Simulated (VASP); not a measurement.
# Na (Pm-3m) in VASP: single point with PBEsol+D3(BJ)

Aim: the single point of Na with PBEsol+D3(BJ).

Program: VASP 6.6.1. These are calculated values, not measurements. Logs are shortened: lines on timing, memory, paths and dates and some standing lists are left out, and cuts for length are marked.

## (1) The cell of the first run

It takes space group Pm-3m (No. 221, cubic). Conventional cell: a = 3.867 Å, b = 3.867 Å, c = 3.867 Å, α = 90.00°, β = 90.00°, γ = 90.00°. Within 5.1 Å of Na (site symmetry m-3m) lie 6 Na at 3.87 Å.

## (2) Single point, PBEsol+D3(BJ)

INCAR

```
SYSTEM = Na
PREC = Accurate
ENCUT = 500
EDIFF = 1E-6
ISMEAR = 0
SIGMA = 0.1
LREAL = .FALSE.
LASPH = .TRUE.
NELM = 120
ALGO = Normal
ISIF = 2
LWAVE = .FALSE.
LCHARG = .FALSE.
GGA = PS
IVDW = 12
NBANDS = 10
GGA_COMPAT = .FALSE.
```

KPOINTS

```
Automatic mesh
0
G
  6 6 6
  0 0 0
```

POSCAR

```
Na
1.0
    3.8674570000      0.0000000000      0.0000000000
    0.0000000000      3.8674570000      0.0000000000
    0.0000000000      0.0000000000      3.8674570000
Na
1
Direct
    0.0000000000      0.0000000000      0.0000000000
```

Potentials or basis: VASP PAW PBE potentials, release 64 (Na_pv).

On the command line:

```bash
> cat potpaw_PBE.64/Na_pv/POTCAR > POTCAR
> mpirun -np 1 vasp_std > vasp.out
```

OUTCAR:

```text
SYSTEM = Na
   PREC = Accurate
   ENCUT = 500
   EDIFF = 1E-6
   ISMEAR = 0
   LREAL = .FALSE.
   LASPH = .TRUE.
   NELM = 120
   ISIF = 2
   GGA = PS
   IVDW = 12
 IVDW          = 12

 ion  position               nearest neighbor table
   1  0.000  0.000  0.000-

  LATTYP: Found a simple cubic cell.
 ALAT       =     3.8674570000

  Lattice vectors:

 A1 = (   3.8674570000,   0.0000000000,   0.0000000000)
 A2 = (   0.0000000000,   3.8674570000,   0.0000000000)
 A3 = (   0.0000000000,   0.0000000000,   3.8674570000)

Analysis of symmetry for initial positions (statically):
=====================================================================
 Subroutine PRICEL returns:
 Original cell was already a primitive cell.

 Routine SETGRP: Setting up the symmetry group for a
 simple cubic supercell.

 Subroutine GETGRP returns: Found 48 space group operations
 (whereof 48 operations were pure point group operations)
 out of a pool of 48 trial point group operations.

The static configuration has the point symmetry O_h .

Analysis of symmetry for dynamics (positions and initial velocities):
=====================================================================
 Subroutine PRICEL returns:
 Original cell was already a primitive cell.

 Routine SETGRP: Setting up the symmetry group for a
 simple cubic supercell.

 Subroutine GETGRP returns: Found 48 space group operations
 (whereof 48 operations were pure point group operations)
 out of a pool of 48 trial point group operations.

The dynamic configuration has the point symmetry O_h .

 Subroutine INISYM returns: Found 48 space group operations
 (whereof 48 operations are pure point group operations),
 and found     1 'primitive' translations

----------------------------------------------------------------------------------------

                                     Primitive cell

  volume of cell :      57.8464

  direct lattice vectors                    reciprocal lattice vectors
     3.867457000  0.000000000  0.000000000     0.258567839  0.000000000  0.000000000
     0.000000000  3.867457000  0.000000000     0.000000000  0.258567839  0.000000000
     0.000000000  0.000000000  3.867457000     0.000000000  0.000000000  0.258567839

  length of vectors
     3.867457000  3.867457000  3.867457000     0.258567839  0.258567839  0.258567839

  position of ions in fractional coordinates (direct lattice)
[... 75 lines left out ...]
   NSW    =      0    number of steps for IOM
   IBRION =     -1    ionic relax: 0-MD 1-quasi-New 2-CG
   NFREE  =      0    steps in history (QN), initial steepest desc. (CG)
   ISIF   =      2    stress and relaxation
   ISYM   =      2    0-nonsym 1-usesym 2-fastsym
   POTIM  = 0.5000    time-step for ionic-motion
   TEBEG  =    0.0;   TEEND  =   0.0 temperature during run
   PSTRESS=    0.0 pullay stress
   NELECT =       7.0000    total number of electrons
   NUPDOWN=      -1.0000    fix difference up-down
   EMIN   =  10.00;   EMAX   =-10.00  energy-range for DOS
   EFERMI =   0.00;   METHOD = LEGACY
   ISMEAR =     0;   SIGMA  =   0.10  broadening in eV -4-tet -1-fermi 0-gaus
   EFERMI_NEDOS =   21; number of points for ismear=-14 and -15
   IALGO  =     38    algorithm
   IMIX   =      4    mixing-type and parameters
     AMIX     =   0.40;   BMIX     =  1.00
     AMIX_MAG =   1.60;   BMIX_MAG =  1.00
  volume/ion in A,a.u.               =      57.85       390.37
  Fermi-wavevector in a.u.,A,eV,Ry     =   0.809746  1.530198  8.921180  0.655688
  Thomas-Fermi vector in A             =   1.918793
   LORBIT       =      0    0 simple, 1 ext, 2 COOP (PROOUT), +10 PAW based schemes
   GGA     = PS    functional components
   LHFCALC =     F    Hartree Fock is set to
   AEXX    =    0.0000 exact exchange contribution
   IVDW    =    12    specifies the selected vdW correction
   LEPSILON=     F    determine dielectric tensor
   LRPA    =     F    only Hartree local field effects (RPA)
 non-spin polarized calculation
 Gauss-broadening in eV      SIGMA  =   0.10
  energy-cutoff  :      500.00
  volume of cell :       57.85
 maximum number of plane-waves:      1492
   NGX = 15   NGY = 15   NGZ = 15

 number of electron       7.0000013 magnetization

 Free energy of the ion-electron system (eV)
  ---------------------------------------------------
  ext. energy  EPLUGINS =         0.00000000
  ---------------------------------------------------
  free energy    TOTEN  =        -1.16921599 eV

  energy without entropy =       -1.16232957  energy(sigma->0) =       -1.16577278

 E-fermi :  -0.6308     XC(G=0):  -5.4327

 val. band max:       -0.7361294573   @ k =   0.5000   0.0000   0.0000
 cond. band min:      -0.6304907983   @ k =   0.3333   0.3333   0.1667
 fundamental gap:      0.1056386590
 Fermi energy:        -0.6308117316

 k-point     1 :       0.0000    0.0000    0.0000
  band No.  band energies     occupation
      1     -25.9840      2.00000
      2     -25.9840      2.00000
      3     -25.9840      2.00000
      4      -3.1567      2.00000
      5       6.0530      0.00000
      6       6.0530      0.00000
      7       6.6342      0.00000
      8       6.6342      0.00000
      9       6.6342      0.00000
     10       8.6357      0.00000
[... 235 lines left out ...]
 k-point    20 :       0.5000    0.5000    0.5000
  band No.  band energies     occupation
      1     -25.9939      2.00000
      2     -25.9939      2.00000
      3     -25.9939      2.00000
      4       3.7514      0.00000
      5       3.7514      0.00000
      6       3.7514      0.00000
      7       4.2360      0.00000
      8       4.2360      0.00000
      9       4.2360      0.00000
     10       5.2547      0.00000

------------------------ aborting loop because EDIFF is reached ----------------------------------------

 Edisp (eV)   -0.09987

 E8    (eV) :    -0.0711

  FORCE on cell =-STRESS in cart. coord.  units (eV):
  Direction    XX          YY          ZZ          XY          YZ          ZX
  --------------------------------------------------------------------------------------
  -------------------------------------------------------------------------------------
  Total      -0.53863    -0.53863    -0.53863     0.00000     0.00000     0.00000
  in kB     -14.91842   -14.91842   -14.91842     0.00000     0.00000     0.00000
  external pressure =      -14.92 kB  Pullay stress =        0.00 kB

 VOLUME and BASIS-vectors are now :
 -----------------------------------------------------------------------------
  energy-cutoff  :      500.00
  volume of cell :       57.85
      direct lattice vectors                 reciprocal lattice vectors
     3.867457000  0.000000000  0.000000000     0.258567839  0.000000000  0.000000000
     0.000000000  3.867457000  0.000000000     0.000000000  0.258567839  0.000000000
     0.000000000  0.000000000  3.867457000     0.000000000  0.000000000  0.258567839

 POSITION                                       TOTAL-FORCE (eV/Angst)
 -----------------------------------------------------------------------------------
      0.00000      0.00000      0.00000         0.000000      0.000000      0.000000
 -----------------------------------------------------------------------------------
    total drift:                               -0.000000     -0.000000     -0.000000

  FREE ENERGIE OF THE ION-ELECTRON SYSTEM (eV)
  ---------------------------------------------------
  free  energy   TOTEN  =        -1.2690905335 eV

  energy  without entropy=       -1.2622041168  energy(sigma->0) =       -1.26564733
```

stdout:

```text
POSCAR found type information on POSCAR Na
 POSCAR found :  1 types and       1 ions
 scaLAPACK will be used
 -----------------------------------------------------------------------------
|                                                                             |
|                                                                             |
|     You enforced a specific xc type in the INCAR file but a different       |
|     I HOPE YOU KNOW WHAT YOU ARE DOING!                                     |
|                                                                             |
 -----------------------------------------------------------------------------

 LDA part: xc-table for (Slater+PW92), standard interpolation
 POSCAR, INCAR and KPOINTS ok, starting setup
 FFT: planning ... GRIDC
 FFT: planning ... GRID_SOFT
 FFT: planning ... GRID
 WAVECAR not read
 entering main loop
```

Wall time 5.7 s (1 thread of Intel Xeon Platinum 8259CL at 2.50GHz (Skylake/Cascade Lake), shared host); peak memory 0.16 GiB.

What came out:

| Item | Value |
| --- | --- |
| Free energy | -1.2691 eV |
| Pressure | -1.5 GPa |
| Dispersion energy per atom | -0.100 eV |

Caveat: three body term missing; the PAW data sets were made with another functional, which shifts forces and pressure a little; pairwise dispersion overbinds metals, which lowers pressure and volume.
